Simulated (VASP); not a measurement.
NbRu, 2 atoms in the cell. It takes space group R3m (No. 160, trigonal). Conventional cell: a = 4.503 Å, b = 4.503 Å, c = 5.515 Å, α = 90.00°, β = 90.00°, γ = 120.00°. Within 3.2 Å of Nb (site symmetry 3m) lie 8 Ru at 2.43 to 3.09 Å and 6 Nb at 3.18 Å. Ru (site symmetry 3m) has 8 Nb at 2.43 to 3.09 Å and 6 Ru at 3.18 Å within 3.2 Å.  This cell differs from its parent crystal: shortest bond scaled by 0.88.

```yaml
Program: VASP 6.6.1
Task: single point
Functional: PBEsol
Potentials_or_basis: VASP PAW PBE potentials, release 64 (Nb_sv, Ru_pv)
Cutoff: 520 eV
k_mesh: 9 × 9 × 9
Occupations: fermi-dirac, width 0.05 eV
Spin: no spin polarisation
Dipole_correction: no
Further_INCAR_settings: ALGO = Normal; EDIFF = 1e-06; NBANDS = 20
```

Potentials or basis: VASP PAW PBE potentials, release 64 (Nb_sv, Ru_pv).

Launch:

```sh
$ cat potpaw_PBE.64/Nb_sv/POTCAR potpaw_PBE.64/Ru_pv/POTCAR > POTCAR
$ mpirun -np 1 vasp_std > vasp.out
```

Hardware: 1 thread of Intel(R) Xeon(R) Platinum 8488C (Sapphire Rapids), on a shared host.

Problem. Estimate the wall time of this run.

Solution. It took 26 s on 1 thread of Intel(R) Xeon(R) Platinum 8488C (Sapphire Rapids), on a shared host, peak memory 0.18 GiB. Counts: scf iterations 13, k points 85.
